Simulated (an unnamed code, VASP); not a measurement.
# Pd: VASP beside the unnamed code

```
Pd
1.0
    -0.04862    1.94490    1.94490
     1.94490   -0.04862    1.94490
     1.89628    1.89628    0.00000
Pd
1
Direct
  0.00000 0.00000 0.00000
```

Change from the starting cell: strain -0.0500 x Voigt [0, 0, 0, 0, 0, 1], atoms carried along.

Alike in both runs: task single point; functional PBE; k mesh 20 × 20 × 20; occupations gaussian, width 0.15 eV; no spin polarisation.

|  | VASP | unnamed code |
| --- | --- | --- |
| version | VASP 6.6.1 | unnamed code |
| potentials or method | VASP PAW PBE potentials, release 64 (Pd) | scalar-relativistic, plane waves, PAW |
| plane-wave cutoff (eV) | 520 | 420 |
| valence electrons in the cell | 10 | 18 |

VASP gave:

```
gap on the k mesh at the Fermi level (eV)                     : none
pressure (GPa)                                                : 7.9
traceless stress, the component that is largest in VASP (GPa) : 4.20
```

Task: What did the unnamed code give for the same quantities?

Result: gap on the k mesh at the Fermi level (eV): none; pressure (GPa): 8.2; traceless stress, the component that is largest in VASP (GPa): 4.22.

A gap of «none» marks a metal or a gap that the smearing closes. VASP's potentials hold 10 valence electrons a cell and the unnamed code's 18, so a difference there can come from the potentials and not from the codes.

Run times:

|  | VASP | unnamed code |
| --- | --- | --- |
| wall time | not given | 12 s |
| run on | 1 core | 1 thread |
| processor | Intel Xeon Platinum 8259CL (Skylake/Cascade Lake) | Arm Neoverse V1 |
| launch command | `mpirun -np 1 vasp_std > vasp.out` | `dft run input.yaml --threads 1 --pin off --max-ram 2560MiB --backend cpu --events-out ev --progress --plain --runs-dir out` |

Each time is that of a single run on a shared host, so it is rough. A time includes anything else that the run computed. The unnamed code was a development build. These times show the scale of the cost.
